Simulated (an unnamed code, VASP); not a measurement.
One calculation of SiC8, two programs

Contents of INCAR:

```
PREC = Accurate
ENCUT = 520
EDIFF = 1E-7
ISMEAR = 0
SIGMA = 0.1
LREAL = F
LASPH = T
NELM = 150
ALGO = Normal
ISIF = 2
LWAVE = F
LCHARG = F
ISPIN = 2
MAGMOM = 0 0 0 0 0 0 0 0 2
LORBIT = 11
LDIPOL = T
IDIPOL = 3
DIPOL = 0.5 0.5 0.250
GGA = PE
IVDW = 12
NBANDS = 32
```

The input KPOINTS:

```
regular mesh
0
Gamma
  6 6 1
```

Contents of POSCAR:

```
SiC8
1.0
    4.9313048819      0.0000000000      0.0000000000
   -2.4656524409      4.2706353015      0.0000000000
    0.0000000000      0.0000000000     17.4000331942
C Si
8 1
Direct
    0.3333333333      0.1666666667      0.2298865266
    0.3333333333      0.6666666667      0.2298865266
    0.8333333333      0.1666666667      0.2298865266
    0.8333333333      0.6666666667      0.2298865266
    0.1666666667      0.3333333333      0.2298846189
    0.1666666667      0.8333333333      0.2298846189
    0.6666666667      0.3333333333      0.2298846189
    0.6666666667      0.8333333333      0.2298846189
    0.3333333333      0.1666666667      0.4080471063
```

Input for the unnamed code:

```yaml
crystal:
  lattice:
    - [4.9313048819, 0.0, 0.0]
    - [-2.4656524409, 4.2706353015, 0.0]
    - [0.0, 0.0, 17.4000331942]
  atoms:
    - { symbol: C, position: [0.3333333333, 0.1666666667, 0.2298865266] }
    - { symbol: C, position: [0.3333333333, 0.6666666667, 0.2298865266] }
    - { symbol: C, position: [0.8333333333, 0.1666666667, 0.2298865266] }
    - { symbol: C, position: [0.8333333333, 0.6666666667, 0.2298865266] }
    - { symbol: C, position: [0.1666666667, 0.3333333333, 0.2298846189] }
    - { symbol: C, position: [0.1666666667, 0.8333333333, 0.2298846189] }
    - { symbol: C, position: [0.6666666667, 0.3333333333, 0.2298846189] }
    - { symbol: C, position: [0.6666666667, 0.8333333333, 0.2298846189] }
    - { symbol: Si, position: [0.3333333333, 0.1666666667, 0.4080471063], spin: 2.0 }
basis:
  ecutwfc: 420
kpoints:
  mp_grid: { grid: [6, 6, 1] }
hamiltonian:
  xc: pbe
  pseudopotentials: { kind: paw, paw: { folder: soft_1 } }
  dispersion: d3bj
scf:
  occupations: { method: gaussian, width: 0.1 }
output:
  forces: true
  eigenvalues: true
  populations: true
magnetization:
  spin_polarized: true
efield:
  axis: 3
  dipole_correction: true
  ramp_width: 0.04
```

Alike in both runs: task single point; functional PBE; dispersion D3(BJ); k mesh 6 × 6 × 1; occupations gaussian, width 0.1 eV; collinear spin.

|  | VASP | unnamed code |
| --- | --- | --- |
| version | VASP 6.6.1 | unnamed code |
| potentials or method | VASP PAW PBE potentials, release 64 (C, Si) | scalar-relativistic, plane waves, PAW |
| plane-wave cutoff (eV) | 520 | 420 |
| valence electrons in the cell | 36 | 36 |

The unnamed code gave:

* gap on the k mesh at the Fermi level (eV): none
* rms of the force components (eV/Å): 0.088
* net moment per atom (μB): 0.21
* size of the moment on the site where the two differ most (μB): 1.01

**Question.** Estimate VASP's values.

**Answer.** gap on the k mesh at the Fermi level (eV): none; rms of the force components (eV/Å): 0.089; net moment per atom (μB): 0.21; size of the moment on the site where the two differ most (μB): 0.54.

Site moments also hang on the region over which each program counts them. Atom by atom the forces differ by 0.001 eV/Å (rms over components). A gap of «none» marks a metal or a gap that the smearing closes.

How long it took:

|  | unnamed code | VASP |
| --- | --- | --- |
| wall time | 28 s | not given |
| run on | 1 thread | 1 core |
| processor | Arm Neoverse V1 | Intel Xeon 6975P-C (Granite Rapids) |
| launch command | `dft run input.yaml --threads 1 --pin off --max-ram 3072MiB --backend cpu --events-out ev --progress --plain --runs-dir out` | `mpirun -np 1 vasp_std > vasp.out` |

Each run was timed once on a host shared with other jobs, which can slow it. A time includes anything else that the run computed. The unnamed code was a development build.
